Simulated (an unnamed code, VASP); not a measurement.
Two plane-wave programs on Zn4HO4

Contents of INCAR:

```
SYSTEM = Zn4HO4
PREC     = Accurate       ! precision mode
ENCUT    = 520            ! plane-wave cutoff, eV
EDIFF    = 1E-7           ! SCF threshold, eV
ISMEAR   = 0              ! smearing method
SIGMA    = 0.05           ! smearing width, eV
LREAL    = .False.        ! projectors in reciprocal space
LASPH    = .True.         ! aspherical terms in the spheres
NELM     = 60             ! most SCF steps
ALGO     = Normal         ! electronic algorithm
ISIF     = 2              ! what is computed and relaxed
LWAVE    = .False.        ! write WAVECAR
LCHARG   = .False.        ! write CHGCAR
GGA      = PE             ! functional
NBANDS   = 46             ! bands
```

The input KPOINTS:

```
regular mesh
0
Gamma
  4 4 8
  0 0 0
```

Contents of POSCAR:

```
Zn4HO4
1.0
    5.6098780345      0.0000000000      0.0000000000
    0.0000000000      5.6098780345      0.0000000000
    0.0000000000      0.0000000000      3.2790255992
Zn O H
4 4 1
Direct
    0.1816262562      0.1816262562      0.5000000000
    0.8183737438      0.8183737438      0.5000000000
    0.6816262562      0.3183737438      0.0000000000
    0.3183737438      0.6816262562      0.0000000000
    0.8184651117      0.1815348883      0.5000000000
    0.1815348883      0.8184651117      0.5000000000
    0.6815348883      0.6815348883      0.0000000000
    0.3184651117      0.3184651117      0.0000000000
    0.9999176225      0.0683737438      0.0000000000
```

Input for the unnamed code:

```yaml
crystal:
  lattice:
    - [5.6098780345, 0.0, 0.0]
    - [0.0, 5.6098780345, 0.0]
    - [0.0, 0.0, 3.2790255992]
  atoms:
    - { symbol: Zn, position: [0.1816262562, 0.1816262562, 0.5] }
    - { symbol: Zn, position: [0.8183737438, 0.8183737438, 0.5] }
    - { symbol: Zn, position: [0.6816262562, 0.3183737438, 0.0] }
    - { symbol: Zn, position: [0.3183737438, 0.6816262562, 0.0] }
    - { symbol: O, position: [0.8184651117, 0.1815348883, 0.5] }
    - { symbol: O, position: [0.1815348883, 0.8184651117, 0.5] }
    - { symbol: O, position: [0.6815348883, 0.6815348883, 0.0] }
    - { symbol: O, position: [0.3184651117, 0.3184651117, 0.0] }
    - { symbol: H, position: [0.9999176225, 0.0683737438, 0.0] }
basis:
  ecutwfc: 420
kpoints:
  mp_grid: { grid: [4, 4, 8] }
hamiltonian:
  xc: pbe
  pseudopotentials: { kind: paw, paw: { folder: soft_1 } }
scf:
  occupations: { method: gaussian, width: 0.05 }
output:
  forces: true
  stress: true
  eigenvalues: true
  write_density: true
  write_potential: true
  elf: true
  volumetric_format: npy
```

Alike in both runs: task single point; functional PBE; k mesh 4 × 4 × 8; occupations gaussian, width 0.05 eV; no spin polarisation.

|  | VASP | unnamed code |
| --- | --- | --- |
| version | VASP 6.6.1 | unnamed code |
| potentials or method | VASP PAW PBE potentials, release 64 (Zn, O, H) | scalar-relativistic, plane waves, PAW |
| plane-wave cutoff (eV) | 520 | 420 |
| valence electrons in the cell | 73 | 73 |

|  | VASP | unnamed code | unnamed code less VASP |
| --- | --- | --- | --- |
| gap on the k mesh at the Fermi level (eV) | none | none | - |
| pressure (GPa) | 4.2 | 3.3 | -0.91 |
| traceless stress, the component that is largest in VASP (GPa) | 1.05 | 0.90 | -0.153 |
| rms of the force components (eV/Å) | 0.173 | 0.171 | -0.0018 |

Atom by atom the forces differ by 0.003 eV/Å (rms over components). A gap of «none» marks a metal or a gap that the smearing closes. The functional is the same, so the differences come from potentials, cutoffs and numerics.

Cost of the runs:

- unnamed code: 24 s of wall time on 4 threads of an Arm Neoverse N1, started by `dft run input.yaml --threads 4 --pin off --max-ram 8192MiB --backend cpu --events-out ev --progress --plain --runs-dir out`.

Each time is that of a single run on a shared host, so it is rough. A run may also have computed things that aren't shown. The unnamed code was a development build. These times show the scale of the cost.
